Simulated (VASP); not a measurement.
Write the native input for VASP 6.6.1 that does the following.

```
Task                   : single point
Functional             : revPBE
Dispersion             : D3(BJ)
Potentials or basis    : VASP PAW PBE potentials, release 64 (S, Pt)
Cutoff                 : 400 eV
k mesh                 : 12 × 12 × 1
Occupations            : gaussian, width 0.03 eV
Spin                   : no spin polarisation
Dipole correction      : yes
Further INCAR settings : ALGO = Normal; EDIFF = 1e-06; NBANDS = 18; NELMDL = -8
```

The structure of PtS2 lies in POSCAR:

```
PtS2
1.0
    3.5600000000      0.0000000000      0.0000000000
   -1.7800000000      3.0830504375      0.0000000000
    0.0000000000      0.0000000000     16.4600000000
S Pt
2 1
Direct
    0.3333330000      0.6666670000      0.4252733900
    0.6666670000      0.3333330000      0.5747266100
    0.0000000000      0.0000000000      0.5000000000
```

These files were run (other wordings do the same):

INCAR

```
SYSTEM = PtS2
PREC = Accurate ; ENCUT = 400
EDIFF = 1E-6 ; ISMEAR = 0
SIGMA = 0.03 ; LREAL = .FALSE.
LASPH = .TRUE. ; NELM = 120
ALGO = Normal ; ISIF = 2
LWAVE = .FALSE. ; LCHARG = .TRUE.
LDIPOL = .TRUE. ; IDIPOL = 3
DIPOL = 0.5 0.5 0.500 ; GGA = RE
IVDW = 12 ; LELF = .TRUE.
LVHAR = .TRUE. ; LVACPOTAV = .TRUE.
NBANDS = 18 ; GGA_COMPAT = .FALSE.
NELMDL = -8
```

KPOINTS

```
Automatic mesh
0
G
  12 12 1
  0 0 0
```

Potentials or basis: VASP PAW PBE potentials, release 64 (S, Pt).

The run is started by

```console
$ cat potpaw_PBE.64/S/POTCAR potpaw_PBE.64/Pt/POTCAR > POTCAR
$ mpirun -np 1 vasp_std > vasp.out
```

Results of the run:

| Quantity | Value |
| --- | --- |
| Largest force | 0.021 eV/Å |
| Band gap on the k mesh | 1.83 eV (least direct gap 1.98 eV) |
| Dispersion energy per atom | -0.561 eV |

Caveat: the PAW data sets were made with another functional, which shifts forces and pressure a little; spin-orbit coupling is left out, which moves the levels of the heavy elements.

It took 52 s on 1 thread of Intel Xeon 8481C (shared host), peak memory 0.26 GiB.
